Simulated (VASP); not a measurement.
Runs of VASP 6.6.1 on InSb. The structure is that of space group F-43m (No. 216), or close to it. The cells are those of the table. 

```tsv
cell	gap on the mesh (eV)	pressure (GPa)
a = 4.548 Å, angles 60.0°, 2 atoms	none	(b)
a = 4.610, b = 4.633 Å, angles 59.8, 59.7, 59.8°, 2 atoms	-	0.0
a = 4.671 Å, angles 60.0°, 2 atoms	none	-1.5
a = 4.596 Å, angles 60.0°, 2 atoms	none	(a)
a = 4.579 Å, angles 60.0°, 2 atoms	none	0.9
```

Alike in all rows: task single point; level PBEsol; potentials or basis VASP PAW PBE potentials, release 64 (In_d, Sb); no spin polarisation; k mesh 8 × 8 × 8; cutoff (eV) 520; smearing gaussian 0.05 eV.

**Question.** Estimate the missing entries.

**Answer.** (a) 0.4; (b) 2.0.

Caveats: the PAW data sets were made with another functional, which shifts forces and pressure a little; spin-orbit coupling is left out, which moves the levels of the heavy elements; semilocal functionals underestimate gaps, so a narrow gap can read as zero (at least some runs).

A k mesh can miss the band edges, and the runs leave out spin-orbit coupling on In, Sb.

A gap of «none» marks levels without a gap at the run's occupations.

Run times: 5 timed runs behind this (PBEsol single point; inputs of 2 atoms) took 27 s to 2 min of wall time each (median 38 s), on one MPI rank of Intel Xeon 8259CL. Launch command: `mpirun -np 1 vasp_std > vasp.out`. The hosts were shared with other jobs.
